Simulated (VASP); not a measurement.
# ScAl3N4 (P1) in VASP: single point with PBEsol

Aim: the single point of ScAl3N4 with PBEsol.

Program: VASP 6.6.1. These are calculated values, not measurements. Logs are shortened: lines on timing, memory, paths and dates and some standing lists are left out, and cuts for length are marked.

## (1) The cell of the first run

The typed cell holds 16 atoms: a = 5.588 Å, b = 5.886 Å, c = 6.518 Å, α = 106.07°, β = 89.97°, γ = 118.22°.

## (2) Single point, PBEsol

INCAR

```
PREC = Accurate ; ENCUT = 520
EDIFF = 1E-6 ; ISMEAR = 0
SIGMA = 0.1 ; LREAL = Auto
LASPH = True ; NELM = 60
ALGO = Normal ; ISIF = 2
LWAVE = False ; LCHARG = True
GGA = PS ; LELF = True
LVHAR = True ; NBANDS = 54
```

KPOINTS

```
Automatic mesh
0
Gamma
  4 4 4
```

POSCAR

```
ScAl3N4
1.0
    4.8402160694     -2.7930214583     -0.0064390198
   -3.2297310068     -0.0167399101     -4.9206269456
    3.2603362802      5.6441109024     -0.0010252909
Sc Al N
2 6 8
Direct
    0.3494311940      0.0362566678      0.0015185927
    0.9413321535      0.5257977724      0.1339265492
    0.8200771698     -0.0106758443      0.2548315541
    0.3350138528      0.0015327102      0.5071128314
    0.8404138182      0.0044632905      0.7424485047
    0.4071721018      0.4909702899      0.3864888373
    0.9177130508      0.4989344362      0.6245593839
    0.4200927847      0.5149122544      0.8657868115
    0.6000550710      0.5910268201      0.1514927203
    0.1547909969      0.6176715893      0.4273395965
    0.6492428053      0.6150547672      0.6492703467
    0.1481415350      0.6186761454      0.8847573930
    0.7507705038      0.1033979618      0.0258315898
    0.2009111360      0.0938628464      0.2937320610
    0.7162992364      0.1108655400      0.5271964434
    0.2205425900      0.1312527528      0.7597067846
```

Potentials or basis: VASP PAW PBE potentials, release 64 (Sc_sv, Al, N).

Run with:

```bash
> cat potpaw_PBE.64/Sc_sv/POTCAR potpaw_PBE.64/Al/POTCAR potpaw_PBE.64/N/POTCAR > POTCAR
> mpirun -np 1 vasp_std > vasp.out
```

OUTCAR:

```text
PREC = Accurate
   ENCUT = 520
   EDIFF = 1E-6
   ISMEAR = 0
   LREAL = Auto
   LASPH = True
   NELM = 60
   ISIF = 2
   GGA = PS

 ion  position               nearest neighbor table
   1  0.349  0.036  0.002-  16 2.05  12 2.06  13 2.08  14 2.08   6 3.00   8 3.03   2 3.10   2 3.15
                             8 3.16   4 3.17   5 3.21   7 3.22   3 3.27   5 3.27   3 3.32   4 3.36
   2  0.941  0.526  0.134-  12 2.04  10 2.05  13 2.08   9 2.11   4 3.00   3 3.01   1 3.10   1 3.15
                             6 3.20   5 3.21   8 3.21   3 3.23   7 3.24   7 3.28   6 3.36   8 3.36
   3  0.820  0.989  0.255-  13 1.91  14 1.91  15 1.92   9 1.97   2 3.01   8 3.07   7 3.09   6 3.11
                             6 3.11   5 3.16   4 3.19   2 3.23   1 3.27   4 3.28   1 3.32
   4  0.335  0.002  0.507-  16 1.86  10 1.89  14 1.90  15 1.90   2 3.00   6 3.04   7 3.08   7 3.08
                             8 3.09   6 3.11   5 3.17   1 3.17   3 3.19   5 3.21   3 3.28   1 3.36
   5  0.840  0.004  0.742-  16 1.88  11 1.92  13 1.92  15 1.93   7 3.05   8 3.06   7 3.10   6 3.10
                             8 3.10   3 3.16   4 3.17   4 3.21   2 3.21   1 3.21   1 3.27
   6  0.407  0.491  0.386-  10 1.87  11 1.92   9 1.94  14 1.96   1 3.00   4 3.04   8 3.09   5 3.10
                             4 3.11   3 3.11   3 3.11   7 3.16   2 3.20   7 3.22   2 3.36
   7  0.918  0.499  0.625-  12 1.87  10 1.88  11 1.91  15 1.91   5 3.05   4 3.08   4 3.08   3 3.09
                             5 3.10   6 3.16   8 3.17   1 3.22   8 3.22   6 3.22   2 3.24   2 3.28
   8  0.420  0.515  0.866-  12 1.88  16 1.89  11 1.93   9 1.95   1 3.03   5 3.06   3 3.07   6 3.09
                             4 3.09   5 3.10   1 3.16   7 3.17   2 3.21   7 3.22   2 3.36
   9  0.600  0.591  0.151-   6 1.94   8 1.95   3 1.97   2 2.11
  10  0.155  0.618  0.427-   6 1.87   7 1.88   4 1.89   2 2.05
  11  0.649  0.615  0.649-   7 1.91   6 1.92   5 1.92   8 1.93
  12  0.148  0.619  0.885-   7 1.87   8 1.88   2 2.04   1 2.06
  13  0.751  0.103  0.026-   3 1.91   5 1.92   2 2.08   1 2.08
  14  0.201  0.094  0.294-   4 1.90   3 1.91   6 1.96   1 2.08
  15  0.716  0.111  0.527-   4 1.90   7 1.91   3 1.92   5 1.93
  16  0.221  0.131  0.760-   4 1.86   5 1.88   8 1.89   1 2.05

  LATTYP: Found a triclinic cell.
 ALAT       =     5.8859164230
 B/A-ratio  =     0.9494298355
 C/A-ratio  =     1.1074081491
 COS(alpha) =     0.0004561654
 COS(beta)  =     0.2767999225
 COS(gamma) =     0.4728848716

  Lattice vectors:

 A1 = (   3.2297310068,   0.0167399101,   4.9206269456)
 A2 = (   4.8402160694,  -2.7930214583,  -0.0064390198)
 A3 = (   3.2603362802,   5.6441109024,  -0.0010252909)

Analysis of symmetry for initial positions (statically):
=====================================================================
 Subroutine PRICEL returns:
 Original cell was already a primitive cell.

 Routine SETGRP: Setting up the symmetry group for a
[... 161 lines left out ...]
   EMIN   =  10.00;   EMAX   =-10.00  energy-range for DOS
   EFERMI =   0.00;   METHOD = LEGACY
   ISMEAR =     0;   SIGMA  =   0.10  broadening in eV -4-tet -1-fermi 0-gaus
   EFERMI_NEDOS =   21; number of points for ismear=-14 and -15
   IALGO  =     38    algorithm
   IMIX   =      4    mixing-type and parameters
     AMIX     =   0.40;   BMIX     =  1.00
     AMIX_MAG =   1.60;   BMIX_MAG =  1.00
  volume/ion in A,a.u.               =      11.21        75.65
  Fermi-wavevector in a.u.,A,eV,Ry     =   1.250825  2.363716 21.287171  1.564563
  Thomas-Fermi vector in A             =   2.384801
   LORBIT       =      0    0 simple, 1 ext, 2 COOP (PROOUT), +10 PAW based schemes
   GGA     = PS    functional components
   LHFCALC =     F    Hartree Fock is set to
   AEXX    =    0.0000 exact exchange contribution
   IVDW    =     0    specifies the selected vdW correction
   LEPSILON=     F    determine dielectric tensor
   LRPA    =     F    only Hartree local field effects (RPA)
 non-spin polarized calculation
 Gauss-broadening in eV      SIGMA  =   0.10
  energy-cutoff  :      520.00
  volume of cell :      179.36
 maximum number of plane-waves:      4852
 NGX is ok and might be reduce to    42

 number of electron      79.9999996 magnetization

 Free energy of the ion-electron system (eV)
  ---------------------------------------------------
  ext. energy  EPLUGINS =         0.00000000
  ---------------------------------------------------
  free energy    TOTEN  =      -130.54252549 eV

  energy without entropy =     -130.54252549  energy(sigma->0) =     -130.54252549

 E-fermi :   5.7205     XC(G=0): -11.0819

 val. band max:        5.2641741429   @ k =   0.0000   0.0000   0.0000
 cond. band min:       8.6447703623   @ k =   0.0000  -0.2500   0.2500
 fundamental gap:      3.3805962194
 Fermi energy:         5.7205278876

 k-point     1 :       0.0000    0.0000    0.0000
  band No.  band energies     occupation
      1     -41.5384      2.00000
      2     -41.4584      2.00000
      3     -20.6001      2.00000
      4     -20.4388      2.00000
      5     -20.4154      2.00000
      6     -20.3541      2.00000
[... 1309 lines left out ...]
     51      11.6951      0.00000
     52      11.9878      0.00000

 [... further k-points ...]

 [bands above 52 left out]

------------------------ aborting loop because EDIFF is reached ----------------------------------------

  FORCE on cell =-STRESS in cart. coord.  units (eV):
  Direction    XX          YY          ZZ          XY          YZ          ZX
  --------------------------------------------------------------------------------------
  -------------------------------------------------------------------------------------
  Total        0.2896678      0.2882344      0.1100640      0.0056980     -0.0057336     -0.0081706
  in kB        2.5875331      2.5747285      0.9831752      0.0508989     -0.0512164     -0.0729858
  external PRESSURE =       2.0484789 kB  Pullay stress =       0.0000000 kB

 VOLUME and BASIS-vectors are now :
 -----------------------------------------------------------------------------
  energy-cutoff  :      520.00
  volume of cell :      179.36
      direct lattice vectors                 reciprocal lattice vectors
     4.840216069 -2.793021458 -0.006439020     0.154842905 -0.089463840 -0.101329225
    -3.229731007 -0.016739910 -4.920626946    -0.000218590  0.000089378 -0.203082965
     3.260336280  5.644110902 -0.001025291     0.076624273  0.132904382 -0.050745688

 POSITION                                       TOTAL-FORCE (eV/Angst)
 -----------------------------------------------------------------------------------
      1.57917     -0.96800     -0.18066         0.011175      0.001210     -0.012145
      3.29471     -1.88207     -2.59345        -0.028687      0.006070      0.001179
      1.60494     -0.86876     -4.87364        -0.007834      0.000106     -0.011019
      3.26995      1.92647     -0.01022         0.008539     -0.001468      0.003023
      6.47400      1.84309     -0.02813        -0.001054      0.009117      0.008279
      1.64518      1.03593     -2.41890         0.012519     -0.002883      0.004370
[... 8 lines left out ...]
      4.82781      0.97306     -0.55068         0.003582      0.001832     -0.002678
      3.12046      3.66969     -0.64804        -0.040379     -0.028637     -0.005401
 -----------------------------------------------------------------------------------
    total drift:                               -0.004982     -0.001068     -0.003671

  FREE ENERGIE OF THE ION-ELECTRON SYSTEM (eV)
  ---------------------------------------------------
  free  energy   TOTEN  =      -130.5425254879 eV

  energy  without entropy=     -130.5425254879  energy(sigma->0) =     -130.54252549
```

stdout:

```text
POSCAR found type information on POSCAR ScAlN
 POSCAR found :  3 types and      16 ions
 scaLAPACK will be used
 -----------------------------------------------------------------------------
|                                                                             |
|                                                                             |
|     You enforced a specific xc type in the INCAR file but a different       |
|     I HOPE YOU KNOW WHAT YOU ARE DOING!                                     |
|                                                                             |
 -----------------------------------------------------------------------------

 LDA part: xc-table for (Slater+PW92), standard interpolation
 POSCAR, INCAR and KPOINTS ok, starting setup
 FFT: planning ... GRIDC
 FFT: planning ... GRID_SOFT
 FFT: planning ... GRID
 WAVECAR not read
 entering main loop
```

It took 5.9 min on 1 thread of AMD EPYC 9R45 (Zen 5), shared host; peak memory 0.39 GiB.

What came out:

```
Free energy            : -130.5425 eV
Pressure               : 0.2 GPa
Largest force          : 0.069 eV/Å
Band gap on the k mesh : 3.38 eV (least direct gap 3.60 eV)
```

Forces in eV/Å, atoms in the order of the input:
```
Sc   0.011  0.001 -0.012
Sc  -0.029  0.006  0.001
Al  -0.008  0.000 -0.011
Al   0.009 -0.001  0.003
Al  -0.001  0.009  0.008
Al   0.013 -0.003  0.004
Al  -0.018  0.006  0.003
Al   0.016 -0.015 -0.007
N   -0.053  0.022 -0.020
N    0.047  0.025 -0.018
N    0.002  0.007  0.001
N   -0.001 -0.052  0.030
N    0.048 -0.030  0.039
N    0.001  0.052 -0.015
N    0.004  0.002 -0.003
N   -0.040 -0.029 -0.005
```

Stress tensor (GPa, compression positive):
```
 0.26  0.01 -0.01
 0.01  0.26 -0.01
-0.01 -0.01  0.10
```

Levels at points of the mesh, in eV from the valence-band top:
```
           k point  band 37  band 38  band 39  band 40  band 41  band 42  band 43  band 44
(0.00, 0.00, 0.00)    -0.74    -0.55    -0.42     0.00     3.60     3.94     4.19     4.35
(0.50, 0.00, 0.00)    -0.73    -0.52    -0.38    -0.30     3.97     4.13     4.21     4.60
(0.00, 0.50, 0.00)    -0.86    -0.71    -0.40    -0.35     3.72     3.98     4.23     4.71
(0.50, 0.50, 0.00)    -0.74    -0.47    -0.41    -0.26     3.88     3.97     4.35     4.57
(0.00, 0.00, 0.50)    -0.55    -0.49    -0.34    -0.22     4.07     4.29     4.45     4.72
(0.50, 0.00, 0.50)    -0.63    -0.56    -0.33    -0.25     3.98     4.20     4.35     4.82
(0.00, 0.50, 0.50)    -0.79    -0.72    -0.62    -0.59     3.45     3.67     4.58     4.71
(0.50, 0.50, 0.50)    -0.65    -0.56    -0.40    -0.25     3.91     4.23     4.36     4.74
```

Caveat: the PAW data sets were made with another functional, which shifts forces and pressure a little. A k mesh can miss the band edges.
